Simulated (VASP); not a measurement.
# Ga2Te2Pd (P4/mmm) in VASP: single point with PBE

Aim: the single point of Ga2Te2Pd with PBE.

Program: VASP 6.6.1. These are calculated values, not measurements. Logs are shortened: lines on timing, memory, paths and dates and some standing lists are left out, and cuts for length are marked.

### Step 1. The cell of the first run

Symmetry: P4/mmm, No. 123, tetragonal system. The conventional cell has a = 5.421 Å, b = 5.421 Å, c = 5.773 Å, α = 90.00°, β = 90.00°, γ = 90.00°. Ga (site symmetry mmm) has 2 Te at 2.71 Å and 2 Pd at 2.71 Å within 3.6 Å. Te (site symmetry 4/mmm) has 4 Ga at 2.71 Å and 2 Te at 2.89 Å within 3.6 Å. Within 3.8 Å of Te (site symmetry 4/mmm) lie 2 Te at 2.89 Å. Pd (site symmetry 4/mmm) has 4 Ga at 2.71 Å within 3.6 Å.

The cell was generated, and may not be a known phase.

### Step 2. Single point, PBE

File INCAR:

```
SYSTEM = Ga2Te2Pd
PREC = Accurate ; ENCUT = 500
EDIFF = 1E-6 ; ISMEAR = 0
SIGMA = 0.2 ; LREAL = .False.
LASPH = .True. ; NELM = 120
ALGO = Normal ; ISIF = 2
LWAVE = .False. ; LCHARG = .False.
GGA = PE ; NBANDS = 32
GGA_COMPAT = .False.
```

File KPOINTS:

```
regular mesh
0
Gamma
  4 4 3
  0 0 0
```

File POSCAR:

```
Ga2Te2Pd
1.0
    5.4210277075      0.0000000000      0.0000000000
    0.0000000000      5.4210277075      0.0000000000
    0.0000000000      0.0000000000      5.7727651659
Ga Te Pd
2 2 1
Direct
    0.0000000000      0.5000000000      0.5000000000
    0.5000000000      0.0000000000      0.5000000000
    0.5000000000      0.5000000000      0.5000000000
    0.5000000000      0.5000000000      0.0000000000
    0.0000000000      0.0000000000      0.5000000000
```

Potentials or basis: VASP PAW PBE potentials, release 64 (Ga_d, Te, Pd).

Run with:

```console
cat potpaw_PBE.64/Ga_d/POTCAR potpaw_PBE.64/Te/POTCAR potpaw_PBE.64/Pd/POTCAR > POTCAR
mpirun -np 1 vasp_std > vasp.out
```

OUTCAR:

```text
SYSTEM = Ga2Te2Pd
   PREC = Accurate
   ENCUT = 500
   EDIFF = 1E-6
   ISMEAR = 0
   LREAL = .False.
   LASPH = .True.
   NELM = 120
   ISIF = 2
   GGA = PE

 ion  position               nearest neighbor table
   1  0.000  0.500  0.500-   3 2.71   5 2.71   5 2.71   3 2.71
   2  0.500  0.000  0.500-   3 2.71   5 2.71   3 2.71   5 2.71
   3  0.500  0.500  0.500-   1 2.71   2 2.71   2 2.71   1 2.71   4 2.89   4 2.89
   4  0.500  0.500  0.000-   3 2.89   3 2.89
   5  0.000  0.000  0.500-   1 2.71   2 2.71   1 2.71   2 2.71

  LATTYP: Found a simple tetragonal cell.
 ALAT       =     5.4210277075
 C/A-ratio  =     1.0648839071

  Lattice vectors:

 A1 = (   5.4210277075,   0.0000000000,   0.0000000000)
 A2 = (   0.0000000000,   5.4210277075,   0.0000000000)
 A3 = (   0.0000000000,   0.0000000000,   5.7727651659)

Analysis of symmetry for initial positions (statically):
=====================================================================
 Subroutine PRICEL returns:
 Original cell was already a primitive cell.

 Routine SETGRP: Setting up the symmetry group for a
 simple tetragonal supercell.

 Subroutine GETGRP returns: Found 16 space group operations
 (whereof 16 operations were pure point group operations)
 out of a pool of 16 trial point group operations.

The static configuration has the point symmetry D_4h.

Analysis of symmetry for dynamics (positions and initial velocities):
=====================================================================
 Subroutine PRICEL returns:
 Original cell was already a primitive cell.

 Routine SETGRP: Setting up the symmetry group for a
 simple tetragonal supercell.

 Subroutine GETGRP returns: Found 16 space group operations
 (whereof 16 operations were pure point group operations)
 out of a pool of 16 trial point group operations.

The dynamic configuration has the point symmetry D_4h.

 Subroutine INISYM returns: Found 16 space group operations
 (whereof 16 operations are pure point group operations),
 and found     1 'primitive' translations

----------------------------------------------------------------------------------------

                                     Primitive cell

  volume of cell :     169.6474

  direct lattice vectors                    reciprocal lattice vectors
     5.421027708  0.000000000  0.000000000     0.184466868  0.000000000  0.000000000
     0.000000000  5.421027708  0.000000000     0.000000000  0.184466868  0.000000000
     0.000000000  0.000000000  5.772765166     0.000000000  0.000000000  0.173227209

  length of vectors
     5.421027708  5.421027708  5.772765166     0.184466868  0.184466868  0.173227209

  position of ions in fractional coordinates (direct lattice)
     0.000000000  0.500000000  0.500000000
     0.500000000  0.000000000  0.500000000
     0.500000000  0.500000000  0.500000000
     0.500000000  0.500000000  0.000000000
     0.000000000  0.000000000  0.500000000

  ion indices of the primitive-cell ions
   primitive index   ion index
                 1           1
                 2           2
                 3           3
                 4           4
                 5           5

----------------------------------------------------------------------------------------

 KPOINTS: regular mesh

Automatic generation of k-mesh.
 Grid dimensions read from file:
 generate k-points for:    4    4    3

 Generating k-lattice:

  Cartesian coordinates                     Fractional coordinates (reciprocal lattice)
     0.046116717  0.000000000  0.000000000     0.250000000  0.000000000  0.000000000
     0.000000000  0.046116717  0.000000000     0.000000000  0.250000000  0.000000000
     0.000000000  0.000000000  0.057742403     0.000000000  0.000000000  0.333333333

  Length of vectors
     0.046116717  0.046116717  0.057742403

  Shift w.r.t. Gamma in fractional coordinates (k-lattice)
     0.000000000  0.000000000  0.000000000

 Subroutine IBZKPT returns following result:
 ===========================================

 Found     12 irreducible k-points:

 Following reciprocal coordinates:
            Coordinates               Weight
  0.000000  0.000000  0.000000      1.000000
  0.250000  0.000000  0.000000      4.000000
  0.500000  0.000000  0.000000      2.000000
  0.250000  0.250000  0.000000      4.000000
  0.500000  0.250000  0.000000      4.000000
  0.500000  0.500000  0.000000      1.000000
  0.000000  0.000000  0.333333      2.000000
  0.250000  0.000000  0.333333      8.000000
  0.500000  0.000000  0.333333      4.000000
  0.250000  0.250000  0.333333      8.000000
  0.500000  0.250000  0.333333      8.000000
  0.500000  0.500000  0.333333      2.000000
   k-points           NKPTS =     12   k-points in BZ     NKDIM =     12   number of bands    NBANDS=     32
   number of dos      NEDOS =    301   number of ions     NIONS =      5
   total plane-waves  NPLWV =  67200
   dimension x,y,z NGX =    40 NGY =   40 NGZ =   42
   dimension x,y,z NGXF=    80 NGYF=   80 NGZF=   84
   ions per type =               2   2   1
   NGX,Y,Z   is equivalent  to a cutoff of  12.27, 12.27, 12.10 a.u.
   NGXF,Y,Z  is equivalent  to a cutoff of  24.53, 24.53, 24.19 a.u.
 SYSTEM =  Ga2Te2Pd
   PREC   = accura    normal or accurate (medium, high low for compatibility)
   ISTART =      0    job   : 0-new  1-cont  2-samecut
   ICHARG =      2    charge: 1-file 2-atom 10-const
   ISPIN  =      1    spin polarized calculation?
   LNONCOLLINEAR =      F non collinear calculations
   LSORBIT =      F    spin-orbit coupling
   LASPH  =      T    aspherical Exc in radial PAW
   ENCUT  =  500.0 eV  36.75 Ry    6.06 a.u.   9.88  9.88 10.53*2*pi/ulx,y,z
   NELM   =    120;   NELMIN=  2; NELMDL= -5     # of ELM steps
   EDIFF  = 0.1E-05   stopping-criterion for ELM
   LREAL  =      F    real-space projection
   EDIFFG = 0.1E-04   stopping-criterion for IOM
   NSW    =      0    number of steps for IOM
   IBRION =     -1    ionic relax: 0-MD 1-quasi-New 2-CG
   NFREE  =      0    steps in history (QN), initial steepest desc. (CG)
   ISIF   =      2    stress and relaxation
   ISYM   =      2    0-nonsym 1-usesym 2-fastsym
   POTIM  = 0.5000    time-step for ionic-motion
   TEBEG  =    0.0;   TEEND  =   0.0 temperature during run
   PSTRESS=    0.0 pullay stress
   NELECT =      48.0000    total number of electrons
   NUPDOWN=      -1.0000    fix difference up-down
   EMIN   =  10.00;   EMAX   =-10.00  energy-range for DOS
   EFERMI =   0.00;   METHOD = LEGACY
   ISMEAR =     0;   SIGMA  =   0.20  broadening in eV -4-tet -1-fermi 0-gaus
   EFERMI_NEDOS =   21; number of points for ismear=-14 and -15
   IALGO  =     38    algorithm
   IMIX   =      4    mixing-type and parameters
     AMIX     =   0.40;   BMIX     =  1.00
     AMIX_MAG =   1.60;   BMIX_MAG =  1.00
  volume/ion in A,a.u.               =      33.93       228.97
  Fermi-wavevector in a.u.,A,eV,Ry     =   1.074747  2.030977 15.715829  1.155081
  Thomas-Fermi vector in A             =   2.210584
   LORBIT       =      0    0 simple, 1 ext, 2 COOP (PROOUT), +10 PAW based schemes
   GGA     = PE    functional components
   LHFCALC =     F    Hartree Fock is set to
   AEXX    =    0.0000 exact exchange contribution
   IVDW    =     0    specifies the selected vdW correction
   LEPSILON=     F    determine dielectric tensor
   LRPA    =     F    only Hartree local field effects (RPA)
 non-spin polarized calculation
 Gauss-broadening in eV      SIGMA  =   0.20
  energy-cutoff  :      500.00
  volume of cell :      169.65
 maximum number of plane-waves:      4337
 NGX is ok and might be reduce to    40

 number of electron      48.0000051 magnetization

 Free energy of the ion-electron system (eV)
  ---------------------------------------------------
  ext. energy  EPLUGINS =         0.00000000
  ---------------------------------------------------
  free energy    TOTEN  =       -15.61011182 eV

  energy without entropy =      -15.58267816  energy(sigma->0) =      -15.59639499

 E-fermi :   2.7689     XC(G=0):  -8.2670

 val. band max:        2.7215840693   @ k =   0.5000   0.0000   0.0000
 cond. band min:       3.0775920026   @ k =   0.5000   0.0000   0.0000
 fundamental gap:      0.3560079334
 Fermi energy:         2.7688728742

 k-point     1 :       0.0000    0.0000    0.0000
  band No.  band energies     occupation
      1     -12.2616      2.00000
      2     -12.0435      2.00000
      3     -12.0263      2.00000
      4     -12.0263      2.00000
      5     -11.9871      2.00000
      6     -11.9614      2.00000
[... 24 lines left out ...]
     31       7.6733      0.00000
     32       7.7729      0.00000

 k-point     2 :       0.2500    0.0000    0.0000
  band No.  band energies     occupation
      1     -12.2136      2.00000
      2     -12.0543      2.00000
      3     -12.0278      2.00000
      4     -12.0261      2.00000
      5     -11.9803      2.00000
      6     -11.9616      2.00000
[... 24 lines left out ...]
     31       8.2950      0.00000
     32       8.8909      0.00000

 k-point     3 :       0.5000    0.0000    0.0000
  band No.  band energies     occupation
      1     -12.1509      2.00000
      2     -12.0784      2.00000
      3     -12.0292      2.00000
      4     -12.0259      2.00000
      5     -11.9670      2.00000
      6     -11.9632      2.00000
[... 24 lines left out ...]
     31       7.8382      0.00000
     32       8.7300      0.00000

 k-point     4 :       0.2500    0.2500    0.0000
  band No.  band energies     occupation
      1     -12.1706      2.00000
      2     -12.0613      2.00000
      3     -12.0322      2.00000
      4     -12.0231      2.00000
      5     -11.9742      2.00000
      6     -11.9636      2.00000
[... 234 lines left out ...]
     31       8.5745      0.00000
     32       8.8678      0.00000

 k-point    11 :       0.5000    0.2500    0.3333
  band No.  band energies     occupation
      1     -12.1129      2.00000
      2     -12.0797      2.00000
      3     -12.0360      2.00000
      4     -12.0220      2.00000
      5     -11.9645      2.00000
      6     -11.9600      2.00000
[... 24 lines left out ...]
     31       7.1157      0.00000
     32       9.1961      0.00000

 k-point    12 :       0.5000    0.5000    0.3333
  band No.  band energies     occupation
      1     -12.0812      2.00000
      2     -12.0812      2.00000
      3     -12.0397      2.00000
      4     -12.0202      2.00000
      5     -11.9656      2.00000
      6     -11.9549      2.00000
[... 24 lines left out ...]
     31       7.1106      0.00000
     32       9.5355      0.00000

------------------------ aborting loop because EDIFF is reached ----------------------------------------

  FORCE on cell =-STRESS in cart. coord.  units (eV):
  Direction    XX          YY          ZZ          XY          YZ          ZX
  --------------------------------------------------------------------------------------
  -------------------------------------------------------------------------------------
  Total        0.8562196      0.8562196      0.1509741      0.0000000      0.0000000      0.0000000
  in kB        8.0862768      8.0862768      1.4258243      0.0000000      0.0000000      0.0000000
  external PRESSURE =       5.8661260 kB  Pullay stress =       0.0000000 kB

 VOLUME and BASIS-vectors are now :
 -----------------------------------------------------------------------------
  energy-cutoff  :      500.00
  volume of cell :      169.65
      direct lattice vectors                 reciprocal lattice vectors
     5.421027708  0.000000000  0.000000000     0.184466868  0.000000000  0.000000000
     0.000000000  5.421027708  0.000000000     0.000000000  0.184466868  0.000000000
     0.000000000  0.000000000  5.772765166     0.000000000  0.000000000  0.173227209

 POSITION                                       TOTAL-FORCE (eV/Angst)
 -----------------------------------------------------------------------------------
      0.00000      2.71051      2.88638         0.000000      0.000000      0.000000
      2.71051      0.00000      2.88638         0.000000      0.000000      0.000000
      2.71051      2.71051      2.88638         0.000000      0.000000      0.000000
      2.71051      2.71051      0.00000         0.000000      0.000000      0.000000
      0.00000      0.00000      2.88638         0.000000      0.000000      0.000000
 -----------------------------------------------------------------------------------
    total drift:                               -0.000000     -0.000000     -0.000000

  FREE ENERGIE OF THE ION-ELECTRON SYSTEM (eV)
  ---------------------------------------------------
  free  energy   TOTEN  =       -15.6101118200 eV

  energy  without entropy=      -15.5826781632  energy(sigma->0) =      -15.59639499
```

It took 2.3 min on 1 thread of Intel Xeon 8481C, shared host; peak memory 0.27 GiB.

What came out:

```yaml
Free_energy: -15.6101 eV
Pressure: 0.6 GPa
Band_gap_on_the_k_mesh: zero (bands 24 and 25 overlap by 1.60 eV)
```

Caveat: the k points lie up to 0.36 Å⁻¹ apart, too coarse for converged energies and pressures of a metal; spin-orbit coupling is left out, which moves the levels of the heavy elements.

The gap in the log of VASP goes by the Fermi energy; the results here count the filled bands.